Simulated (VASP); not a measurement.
Wanted: the native input for a VASP 6.6.1 run.

- Task: single point
- Functional: PBE
- Dispersion: D3(BJ)
- Potentials or basis: VASP PAW PBE potentials, release 64 (Ge_d)
- Cutoff: 520 eV
- k mesh: 9 × 9 × 1
- Occupations: gaussian, width 0.1 eV
- Spin: no spin polarisation
- Dipole correction: yes
- Further INCAR settings: ALGO = Normal; EDIFF = 1e-06; NBANDS = 36

The structure of Ge lies in POSCAR:

```
Ge
1.0
    4.0226895311      0.0000000000      0.0000000000
   -2.0113447656      3.4837513255      0.0000000000
    0.0000000000      0.0000000000     18.8685220517
Ge
4
Direct
    0.3333333333      0.6666666667      0.2747571332
    0.6666666667      0.3333333333      0.2384924472
    0.8888888889      1.2222222222      0.5150653573
    0.5555555556      1.5555555556      0.4788006714
```

This cell differs from its parent crystal: layers slid over each other.

The input as run:

INCAR

```
  PREC = Accurate
  ENCUT = 520
  EDIFF = 1E-6
  ISMEAR = 0
  SIGMA = 0.1
  LREAL = False
  LASPH = True
  NELM = 60
  ALGO = Normal
  ISIF = 2
  LWAVE = False
  LCHARG = False
  LDIPOL = True
  IDIPOL = 3
  DIPOL = 0.5 0.5 0.377
  GGA = PE
  IVDW = 12
  NBANDS = 36
```

KPOINTS

```
Automatic mesh
0
Gamma
  9 9 1
```

Potentials or basis: VASP PAW PBE potentials, release 64 (Ge_d).

The run is started by

```bash
$ cat potpaw_PBE.64/Ge_d/POTCAR > POTCAR
$ mpirun -np 1 vasp_std > vasp.out
```

Results of the run:

```yaml
Largest_force: 0.182 eV/Å
Band_gap_on_the_k_mesh: 0.35 eV
Dispersion_energy_per_atom: -0.201 eV
```

Caveat: the cell differs from its parent crystal (layers slid over each other).

Run time: 6.8 min on 1 thread of Intel(R) Xeon(R) Platinum 8488C (Sapphire Rapids), with other jobs on the host, peak memory 0.52 GiB.
